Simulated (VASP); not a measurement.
# InSb (R3m) in VASP: further runs

Runs on InSb. Level: PBE. Tasks: single point.

Program: VASP 6.6.1. These are calculated values, not measurements. Logs are shortened: lines on timing, memory, paths and dates and some standing lists are left out, and cuts for length are marked.

**1. The cell of the first run**

Symmetry: R3m, No. 160, trigonal system. Conventional cell: a = 4.452 Å, b = 4.452 Å, c = 11.630 Å, α = 90.00°, β = 90.00°, γ = 120.00°. Within 3.7 Å of In (site symmetry 3m) lie 4 Sb at 2.78 to 2.82 Å. Within 3.7 Å of Sb (site symmetry 3m) lie 4 In at 2.78 to 2.82 Å.

**2. Single point, PBE (epitaxial 111 strain -4.0%)**

INCAR reads:

```
PREC = Accurate
ENCUT = 500
EDIFF = 1E-6
ISMEAR = -1
SIGMA = 0.02
LREAL = False
LASPH = True
NELM = 120
ALGO = Normal
ISIF = 2
LWAVE = False
LCHARG = False
GGA = PE
NBANDS = 16
GGA_COMPAT = False
```

KPOINTS reads:

```
Automatic mesh
0
Gamma
  6 6 6
```

POSCAR reads:

```
InSb
1.0
    0.1392282901      3.2875607869      3.2875607869
    3.2875607869      0.1392282901      3.2875607869
    3.2875607869      3.2875607869      0.1392282901
In Sb
1 1
Direct
    0.0035893820      0.0035893820      0.0035893820
    0.2464106180      0.2464106180      0.2464106180
```

Potentials or basis: VASP PAW PBE potentials, release 64 (In_d, Sb).

On the command line:

```sh
$ cat potpaw_PBE.64/In_d/POTCAR potpaw_PBE.64/Sb/POTCAR > POTCAR
$ mpirun -np 1 vasp_std > vasp.out
```

OUTCAR:

```text
PREC = Accurate
   ENCUT = 500
   EDIFF = 1E-6
   ISMEAR = -1
   LREAL = False
   LASPH = True
   NELM = 120
   ISIF = 2
   GGA = PE

 ion  position               nearest neighbor table
   1  0.004  0.004  0.004-   2 2.78   2 2.78   2 2.78   2 2.82
   2  0.246  0.246  0.246-   1 2.78   1 2.78   1 2.78   1 2.82

  LATTYP: Found a trigonal (rhomboedric) cell.
 ALAT       =     4.6513972494
 COS(alpha) =     0.5418641042

  Lattice vectors:

 A1 = (   0.1392282901,   3.2875607869,   3.2875607869)
 A2 = (   3.2875607869,   0.1392282901,   3.2875607869)
 A3 = (   3.2875607869,   3.2875607869,   0.1392282901)

Analysis of symmetry for initial positions (statically):
=====================================================================
 Subroutine PRICEL returns:
 Original cell was already a primitive cell.

 Routine SETGRP: Setting up the symmetry group for a
 trigonal (rhombohedral) supercell.

 Subroutine GETGRP returns: Found  6 space group operations
 (whereof  6 operations were pure point group operations)
 out of a pool of 12 trial point group operations.

The static configuration has the point symmetry C_3v.

Analysis of symmetry for dynamics (positions and initial velocities):
=====================================================================
 Subroutine PRICEL returns:
 Original cell was already a primitive cell.

 Routine SETGRP: Setting up the symmetry group for a
 trigonal (rhombohedral) supercell.

 Subroutine GETGRP returns: Found  6 space group operations
 (whereof  6 operations were pure point group operations)
 out of a pool of 12 trial point group operations.

The dynamic configuration has the point symmetry C_3v.

 Subroutine INISYM returns: Found  6 space group operations
 (whereof  6 operations are pure point group operations),
 and found     1 'primitive' translations

----------------------------------------------------------------------------------------

                                     Primitive cell

  volume of cell :      66.5526

  direct lattice vectors                    reciprocal lattice vectors
     0.139228290  3.287560787  3.287560787    -0.162107390  0.155521069  0.155521069
     3.287560787  0.139228290  3.287560787     0.155521069 -0.162107390  0.155521069
     3.287560787  3.287560787  0.139228290     0.155521069  0.155521069 -0.162107390

  length of vectors
     4.651397249  4.651397249  4.651397249     0.273225935  0.273225935  0.273225935

  position of ions in fractional coordinates (direct lattice)
     0.003589382  0.003589382  0.003589382
     0.246410618  0.246410618  0.246410618

  ion indices of the primitive-cell ions
   primitive index   ion index
                 1           1
                 2           2

----------------------------------------------------------------------------------------

 KPOINTS: Automatic mesh

Automatic generation of k-mesh.
 Grid dimensions read from file:
 generate k-points for:    6    6    6

 Generating k-lattice:

  Cartesian coordinates                     Fractional coordinates (reciprocal lattice)
    -0.027017898  0.025920178  0.025920178     0.166666667  0.000000000  0.000000000
     0.025920178 -0.027017898  0.025920178     0.000000000  0.166666667  0.000000000
     0.025920178  0.025920178 -0.027017898     0.000000000  0.000000000  0.166666667

  Length of vectors
     0.045537656  0.045537656  0.045537656

  Shift w.r.t. Gamma in fractional coordinates (k-lattice)
     0.000000000  0.000000000  0.000000000

 Subroutine IBZKPT returns following result:
 ===========================================

 Found     32 irreducible k-points:

 Following reciprocal coordinates:
            Coordinates               Weight
  0.000000  0.000000  0.000000      1.000000
  0.166667 -0.000000 -0.000000      6.000000
  0.333333 -0.000000 -0.000000      6.000000
  0.500000  0.000000 -0.000000      3.000000
  0.166667  0.166667 -0.000000      6.000000
  0.333333  0.166667 -0.000000     12.000000
[... 16 lines left out ...]
  0.500000  0.500000  0.166667      6.000000
 -0.333333  0.500000  0.166667     12.000000
 [... further k-points ...]
   k-points           NKPTS =     32   k-points in BZ     NKDIM =     32   number of bands    NBANDS=     16
   number of dos      NEDOS =    301   number of ions     NIONS =      2
   total plane-waves  NPLWV =  46656
   dimension x,y,z NGX =    36 NGY =   36 NGZ =   36
   dimension x,y,z NGXF=    72 NGYF=   72 NGZF=   72
   ions per type =               1   1
   NGX,Y,Z   is equivalent  to a cutoff of  12.87, 12.87, 12.87 a.u.
   NGXF,Y,Z  is equivalent  to a cutoff of  25.73, 25.73, 25.73 a.u.
 SYSTEM =  unknown system
   PREC   = accura    normal or accurate (medium, high low for compatibility)
   ISTART =      0    job   : 0-new  1-cont  2-samecut
   ICHARG =      2    charge: 1-file 2-atom 10-const
   ISPIN  =      1    spin polarized calculation?
   LNONCOLLINEAR =      F non collinear calculations
   LSORBIT =      F    spin-orbit coupling
   LASPH  =      T    aspherical Exc in radial PAW
   ENCUT  =  500.0 eV  36.75 Ry    6.06 a.u.   8.48  8.48  8.48*2*pi/ulx,y,z
   NELM   =    120;   NELMIN=  2; NELMDL= -5     # of ELM steps
   EDIFF  = 0.1E-05   stopping-criterion for ELM
   LREAL  =      F    real-space projection
   EDIFFG = 0.1E-04   stopping-criterion for IOM
   NSW    =      0    number of steps for IOM
   IBRION =     -1    ionic relax: 0-MD 1-quasi-New 2-CG
   NFREE  =      0    steps in history (QN), initial steepest desc. (CG)
   ISIF   =      2    stress and relaxation
   ISYM   =      2    0-nonsym 1-usesym 2-fastsym
   POTIM  = 0.5000    time-step for ionic-motion
   TEBEG  =    0.0;   TEEND  =   0.0 temperature during run
   PSTRESS=    0.0 pullay stress
   NELECT =      18.0000    total number of electrons
   NUPDOWN=      -1.0000    fix difference up-down
   EMIN   =  10.00;   EMAX   =-10.00  energy-range for DOS
   EFERMI =   0.00;   METHOD = LEGACY
   ISMEAR =    -1;   SIGMA  =   0.02  broadening in eV -4-tet -1-fermi 0-gaus
   EFERMI_NEDOS =   21; number of points for ismear=-14 and -15
   IALGO  =     38    algorithm
   IMIX   =      4    mixing-type and parameters
     AMIX     =   0.40;   BMIX     =  1.00
     AMIX_MAG =   1.60;   BMIX_MAG =  1.00
  volume/ion in A,a.u.               =      33.28       224.56
  Fermi-wavevector in a.u.,A,eV,Ry     =   1.058711  2.000673 15.250338  1.120868
  Thomas-Fermi vector in A             =   2.194030
   LORBIT       =      0    0 simple, 1 ext, 2 COOP (PROOUT), +10 PAW based schemes
   GGA     = PE    functional components
   LHFCALC =     F    Hartree Fock is set to
   AEXX    =    0.0000 exact exchange contribution
   IVDW    =     0    specifies the selected vdW correction
   LEPSILON=     F    determine dielectric tensor
   LRPA    =     F    only Hartree local field effects (RPA)
 non-spin polarized calculation
  energy-cutoff  :      500.00
  volume of cell :       66.55
 maximum number of plane-waves:      1715
 NGX is ok and might be reduce to    36
   NGX = 17   NGY = 17   NGZ = 17

 number of electron      17.9999999 magnetization

 Free energy of the ion-electron system (eV)
  ---------------------------------------------------
  ext. energy  EPLUGINS =         0.00000000
  ---------------------------------------------------
  free energy    TOTEN  =        -6.81985025 eV

  energy without entropy =       -6.81959313  energy(sigma->0) =       -6.81972169

 E-fermi :   5.5224     XC(G=0):  -8.7789

 val. band max:        5.2306253815   @ k =   0.0000   0.0000   0.0000
 cond. band min:       5.5224410063   @ k =   0.0000   0.0000   0.0000
 fundamental gap:      0.2918156248
 Fermi energy:         5.5224329417

 k-point     1 :       0.0000    0.0000    0.0000
  band No.  band energies     occupation
      1      -9.3176      2.00000
      2      -9.3176      2.00000
      3      -9.3162      2.00000
      4      -9.2274      2.00000
      5      -9.2274      2.00000
      6      -5.5063      2.00000
[... 8 lines left out ...]
     15      13.6762      0.00000
     16      13.6762      0.00000

 k-point     2 :       0.1667   -0.0000   -0.0000
  band No.  band energies     occupation
      1      -9.3326      2.00000
      2      -9.3117      2.00000
      3      -9.3097      2.00000
      4      -9.2284      2.00000
      5      -9.2269      2.00000
      6      -5.2389      2.00000
[... 8 lines left out ...]
     15      12.5106      0.00000
     16      12.8234      0.00000

 k-point     3 :       0.3333   -0.0000   -0.0000
  band No.  band energies     occupation
      1      -9.3616      2.00000
      2      -9.3020      2.00000
      3      -9.2985      2.00000
      4      -9.2289      2.00000
      5      -9.2237      2.00000
      6      -4.5404      2.00000
[... 8 lines left out ...]
     15      12.9356      0.00000
     16      13.5065      0.00000

 k-point     4 :       0.5000    0.0000   -0.0000
  band No.  band energies     occupation
      1      -9.3758      2.00000
      2      -9.2983      2.00000
      3      -9.2939      2.00000
      4      -9.2280      2.00000
      5      -9.2208      2.00000
      6      -4.0157      2.00000
[... 8 lines left out ...]
     15      14.0905      0.00000
     16      15.1906      0.00000
[... 324 lines left out ...]
 k-point    22 :      -0.1667    0.3333    0.1667
  band No.  band energies     occupation
      1      -9.3830      2.00000
      2      -9.2910      2.00000
      3      -9.2820      2.00000
      4      -9.2368      2.00000
      5      -9.2214      2.00000
      6      -3.9757      2.00000
[... 8 lines left out ...]
     15      14.5468      0.00000
     16      15.7050      0.00000

 k-point    23 :       0.5000    0.5000    0.1667
  band No.  band energies     occupation
      1      -9.3905      2.00000
      2      -9.2789      2.00000
      3      -9.2751      2.00000
      4      -9.2431      2.00000
      5      -9.2203      2.00000
      6      -3.7253      2.00000
[... 8 lines left out ...]
     15      14.8200      0.00000
     16      15.2943      0.00000

 k-point    24 :      -0.3333    0.5000    0.1667
  band No.  band energies     occupation
      1      -9.3944      2.00000
      2      -9.2833      2.00000
      3      -9.2707      2.00000
      4      -9.2409      2.00000
      5      -9.2215      2.00000
      6      -3.4136      2.00000
[... 8 lines left out ...]
     15      14.9318      0.00000
     16      16.0258      0.00000

 [... further k-points ...]

------------------------ aborting loop because EDIFF is reached ----------------------------------------

  FORCE on cell =-STRESS in cart. coord.  units (eV):
  Direction    XX          YY          ZZ          XY          YZ          ZX
  --------------------------------------------------------------------------------------
  -------------------------------------------------------------------------------------
  Total        1.7766374      1.7766374      1.7766374     -0.5224266     -0.5224266     -0.5224266
  in kB       42.7704902     42.7704902     42.7704902    -12.5768157    -12.5768157    -12.5768157
  external PRESSURE =      42.7704902 kB  Pullay stress =       0.0000000 kB

 VOLUME and BASIS-vectors are now :
 -----------------------------------------------------------------------------
  energy-cutoff  :      500.00
  volume of cell :       66.55
      direct lattice vectors                 reciprocal lattice vectors
     0.139228290  3.287560787  3.287560787    -0.162107390  0.155521069  0.155521069
     3.287560787  0.139228290  3.287560787     0.155521069 -0.162107390  0.155521069
     3.287560787  3.287560787  0.139228290     0.155521069  0.155521069 -0.162107390

 POSITION                                       TOTAL-FORCE (eV/Angst)
 -----------------------------------------------------------------------------------
      0.02410      0.02410      0.02410         0.021546      0.021546      0.021546
      1.65449      1.65449      1.65449        -0.021546     -0.021546     -0.021546
 -----------------------------------------------------------------------------------
    total drift:                                0.000208      0.000208      0.000208

  FREE ENERGIE OF THE ION-ELECTRON SYSTEM (eV)
  ---------------------------------------------------
  free  energy   TOTEN  =        -6.8198502505 eV

  energy  without entropy=       -6.8195931267  energy(sigma->0) =       -6.81972169
```

Run time: 24 s. Hardware: 1 thread of Intel Xeon Platinum 8375C at 2.90GHz (Ice Lake), shared host; peak memory 0.22 GiB.

What came out:

* Free energy: -6.8199 eV
* Pressure: 4.3 GPa
* Largest force: 0.037 eV/Å
* Band gap on the k mesh: zero (filled and empty bands touch)

Forces on the atoms (eV/Å):
```
In   0.022  0.022  0.022
Sb  -0.022 -0.022 -0.022
```

Stress tensor (GPa, compression positive):
```
 4.28 -1.26 -1.26
-1.26  4.28 -1.26
-1.26 -1.26  4.28
```

Levels at points of the mesh, in eV from the Fermi level:
| k point | band 6 | band 7 | band 8 | band 9 | band 10 | band 11 | band 12 | band 13 |
| --- | --- | --- | --- | --- | --- | --- | --- | --- |
| (0.00, 0.00, 0.00) | -11.03 | -0.60 | -0.29 | 0.00 | 0.00 | 2.59 | 2.95 | 2.95 |
| (0.50, 0.00, 0.00) | -9.54 | -5.85 | -1.45 | -1.14 | 0.19 | 3.53 | 3.60 | 5.81 |
| (0.50, 0.50, 0.00) | -8.97 | -6.18 | -2.71 | -2.29 | 0.83 | 1.43 | 7.82 | 7.91 |
| (0.50, 0.50, 0.50) | -9.79 | -6.03 | -0.94 | -0.94 | 0.95 | 3.88 | 3.88 | 6.15 |

Caveat: the cell differs from its parent crystal (epitaxial 111 strain -4.0%); the cell stands under pressure; semilocal functionals underestimate gaps, and a narrow one can read as zero; spin-orbit coupling is left out, which moves the levels of the heavy elements.

**3. Single point, PBE (epitaxial 111 strain -3.0%)**

INCAR reads:

```
PREC = Accurate
ENCUT = 500
EDIFF = 1E-6
ISMEAR = -1
SIGMA = 0.02
LREAL = F
LASPH = T
NELM = 120
ALGO = Normal
ISIF = 2
LWAVE = F
LCHARG = T
GGA = PE
LELF = T
LVHAR = T
NBANDS = 16
GGA_COMPAT = F
```

KPOINTS reads:

```
regular mesh
0
Gamma
  6 6 6
```

POSCAR reads:

```
InSb
1.0
    0.1031525913      3.2842802184      3.2842802184
    3.2842802184      0.1031525913      3.2842802184
    3.2842802184      3.2842802184      0.1031525913
In Sb
1 1
Direct
    0.0026055616      0.0026055616      0.0026055616
    0.2473944384      0.2473944384      0.2473944384
```

Potentials or basis: VASP PAW PBE potentials, release 64 (In_d, Sb).

On the command line:

```sh
$ cat potpaw_PBE.64/In_d/POTCAR potpaw_PBE.64/Sb/POTCAR > POTCAR
$ mpirun -np 1 vasp_std > vasp.out
```

OUTCAR:

```text
PREC = Accurate
   ENCUT = 500
   EDIFF = 1E-6
   ISMEAR = -1
   LREAL = F
   LASPH = T
   NELM = 120
   ISIF = 2
   GGA = PE

 ion  position               nearest neighbor table
   1  0.003  0.003  0.003-   2 2.79   2 2.79   2 2.79   2 2.83
   2  0.247  0.247  0.247-   1 2.79   1 2.79   1 2.79   1 2.83

  LATTYP: Found a trigonal (rhomboedric) cell.
 ALAT       =     4.6458189335
 COS(alpha) =     0.5311459977

  Lattice vectors:

[... 639 lines left out ...]
     16      15.7518      0.00000

 [... further k-points ...]

------------------------ aborting loop because EDIFF is reached ----------------------------------------

  FORCE on cell =-STRESS in cart. coord.  units (eV):
  Direction    XX          YY          ZZ          XY          YZ          ZX
  --------------------------------------------------------------------------------------
  -------------------------------------------------------------------------------------
  Total        1.4844235      1.4844235      1.4844235     -0.3857425     -0.3857425     -0.3857425
  in kB       35.2264490     35.2264490     35.2264490     -9.1539508     -9.1539508     -9.1539508
  external PRESSURE =      35.2264490 kB  Pullay stress =       0.0000000 kB

 VOLUME and BASIS-vectors are now :
 -----------------------------------------------------------------------------
  energy-cutoff  :      500.00
  volume of cell :       67.51
      direct lattice vectors                 reciprocal lattice vectors
     0.103152591  3.284280218  3.284280218    -0.159607112  0.154746827  0.154746827
     3.284280218  0.103152591  3.284280218     0.154746827 -0.159607112  0.154746827
     3.284280218  3.284280218  0.103152591     0.154746827  0.154746827 -0.159607112

 POSITION                                       TOTAL-FORCE (eV/Angst)
 -----------------------------------------------------------------------------------
      0.01738      0.01738      0.01738         0.019850      0.019850      0.019850
      1.65054      1.65054      1.65054        -0.019850     -0.019850     -0.019850
 -----------------------------------------------------------------------------------
    total drift:                               -0.000604     -0.000604     -0.000604

  FREE ENERGIE OF THE ION-ELECTRON SYSTEM (eV)
  ---------------------------------------------------
  free  energy   TOTEN  =        -6.8577843587 eV

  energy  without entropy=       -6.8575276178  energy(sigma->0) =       -6.85765599
```

stdout:

```text
POSCAR found type information on POSCAR InSb
 POSCAR found :  2 types and       2 ions
 scaLAPACK will be used
 LDA part: xc-table for (Slater+PW92), standard interpolation
 POSCAR, INCAR and KPOINTS ok, starting setup
 FFT: planning ... GRIDC
 FFT: planning ... GRID_SOFT
 FFT: planning ... GRID
 WAVECAR not read
 entering main loop
```

It took 25 s on 1 thread of Intel Xeon Platinum 8375C at 2.90GHz (Ice Lake), shared host; peak memory 0.21 GiB.

What came out:

| Item | Value |
| --- | --- |
| Free energy | -6.8578 eV |
| Pressure | 3.5 GPa |
| Largest force | 0.034 eV/Å |
| Band gap on the k mesh | zero (filled and empty bands touch) |

Forces on the atoms (eV/Å):
```
In   0.020  0.020  0.020
Sb  -0.020 -0.020 -0.020
```

Caveat: the cell differs from its parent crystal (epitaxial 111 strain -3.0%); the cell stands under pressure; semilocal functionals underestimate gaps, and a narrow one can read as zero; spin-orbit coupling is left out, which moves the levels of the heavy elements.

The gap in the log of VASP goes by the Fermi energy; the results here count the filled bands.